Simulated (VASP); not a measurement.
Set up this calculation in VASP 6.6.1, as the native input.

| Quantity | Value |
| --- | --- |
| Task | single point |
| Functional | PBE |
| Potentials or basis | VASP PAW PBE potentials, release 64 (Zn, Sn_d, N) |
| Cutoff | 520 eV |
| k mesh | 10 × 10 × 10 |
| Occupations | fermi-dirac, width 0.02 eV |
| Spin | no spin polarisation |
| Dipole correction | no |
| Further INCAR settings | ALGO = Normal; EDIFF = 1e-06; NBANDS = 26 |

The structure of ZnSnN2 lies in POSCAR:

```
ZnSnN2
1.0
    1.6074424790      0.9280573479      5.1142752031
   -1.6074424790      0.9280573479      5.1142752031
    0.0000000000     -1.8561146959      5.1142752031
Zn Sn N
1 1 2
Direct
    1.0000000000      0.0000000000      0.0000000000
    0.5000000000      0.5000000000      0.5000000000
    0.2462628053      0.2462628053      0.2462628053
    0.7537371947      0.7537371947      0.7537371947
```

This cell differs from its parent crystal: epitaxial xy strain +1.5%.

One way to write it, as run:

INCAR

```
SYSTEM = ZnSnN2
PREC     = Accurate       ! precision mode
ENCUT    = 520            ! plane-wave cutoff, eV
EDIFF    = 1E-6           ! SCF threshold, eV
ISMEAR   = -1             ! smearing method
SIGMA    = 0.02           ! smearing width, eV
LREAL    = .FALSE.        ! projectors in reciprocal space
LASPH    = .TRUE.         ! aspherical terms in the spheres
NELM     = 60             ! most SCF steps
ALGO     = Normal         ! electronic algorithm
ISIF     = 2              ! what is computed and relaxed
LWAVE    = .FALSE.        ! write WAVECAR
LCHARG   = .FALSE.        ! write CHGCAR
GGA      = PE             ! functional
NBANDS   = 26             ! bands
```

KPOINTS

```
Automatic mesh
0
G
  10 10 10
  0 0 0
```

Potentials or basis: VASP PAW PBE potentials, release 64 (Zn, Sn_d, N).

Run with:

```console
$ cat potpaw_PBE.64/Zn/POTCAR potpaw_PBE.64/Sn_d/POTCAR potpaw_PBE.64/N/POTCAR > POTCAR
$ mpirun -np 1 vasp_std > vasp.out
```

Results of the run:

```json
{"Pressure": "2.4 GPa", "Largest force": "0.177 eV/Å", "Band gap on the k mesh": "0.48 eV (least direct gap 0.72 eV)"}
```

Caveat: the cell differs from its parent crystal (epitaxial xy strain +1.5%); the stress differs along the axes, from 0 to 6 GPa; semilocal functionals underestimate gaps, and a narrow one can read as zero; spin-orbit coupling is left out, which moves the levels of the heavy elements.

Wall time 5.3 min on 1 thread of Intel(R) Xeon(R) Platinum 8259CL CPU @ 2.50GHz (Skylake/Cascade Lake), with other jobs on the host, peak memory 0.33 GiB.
